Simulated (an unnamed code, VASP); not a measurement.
ZnSe: VASP beside the unnamed code

INCAR

```
PREC = Accurate ; ENCUT = 520
EDIFF = 1E-6 ; ISMEAR = -1
SIGMA = 0.02 ; LREAL = F
LASPH = T ; NELM = 60
ALGO = Normal ; ISIF = 2
LWAVE = F ; LCHARG = F
GGA = PE ; NBANDS = 26
```

File KPOINTS:

```
Automatic mesh
0
Gamma
  6 5 6
```

Contents of POSCAR:

```
ZnSe
1.0
   -2.8663503076      2.8663503076      0.0000000000
    0.0000000000      0.0000000000      5.7327006153
    2.8663503076      2.8663503076      0.0000000000
Zn Se
2 2
Direct
    0.0000000000      0.0000000000      0.0000000000
    0.5000000000      0.5000000000      0.5000000000
    0.0000000000      0.2500000000      0.5000000000
    0.5000000000      0.7500000000      0.0000000000
```

Input for the unnamed code:

```yaml
crystal:
  lattice:
    - [-2.8663503076, 2.8663503076, 0.0]
    - [0.0, 0.0, 5.7327006153]
    - [2.8663503076, 2.8663503076, 0.0]
  atoms:
    - { symbol: Zn, position: [0.0, 0.0, 0.0] }
    - { symbol: Zn, position: [0.5, 0.5, 0.5] }
    - { symbol: Se, position: [0.0, 0.25, 0.5] }
    - { symbol: Se, position: [0.5, 0.75, 0.0] }
kpoints:
  mp_grid: { grid: [6, 5, 6] }
scf:
  occupations: { method: fermi_dirac, width: 0.02 }
hamiltonian:
  xc: pbe
  pseudopotentials: { kind: all_electron, lapw: { basis_error: 0.001 } }
output:
  forces: true
  stress: true
  eigenvalues: true
```

Alike in both runs: task single point; functional PBE; k mesh 6 × 5 × 6; occupations fermi-dirac, width 0.02 eV; no spin polarisation.

```csv
,VASP,unnamed code
version,VASP 6.6.1,unnamed code
potentials or method,"VASP PAW PBE potentials, release 64 (Zn, Se), cutoff 520 eV","all-electron LAPW, scalar-relativistic"
```

|  | VASP | unnamed code | unnamed code less VASP |
| --- | --- | --- | --- |
| gap on the k mesh at the Fermi level (eV) | 1.15 | 1.15 | +0.001 |
| pressure (GPa) | 0.2 | 0.0 | -0.17 |

The unnamed code ran all-electron here, and VASP with PAW potentials.

How long it took:

- unnamed code: 19 s of wall time on 3 threads of an Intel Xeon Platinum 8488C (Sapphire Rapids), started by `dft run input.yaml --threads 3 --pin off --max-ram 8192MiB --backend cpu --events-out ev --progress --plain --runs-dir out`.

Each run was timed once on a shared host, so it is rough. A run may also have computed things that aren't shown. The unnamed code was a development build.
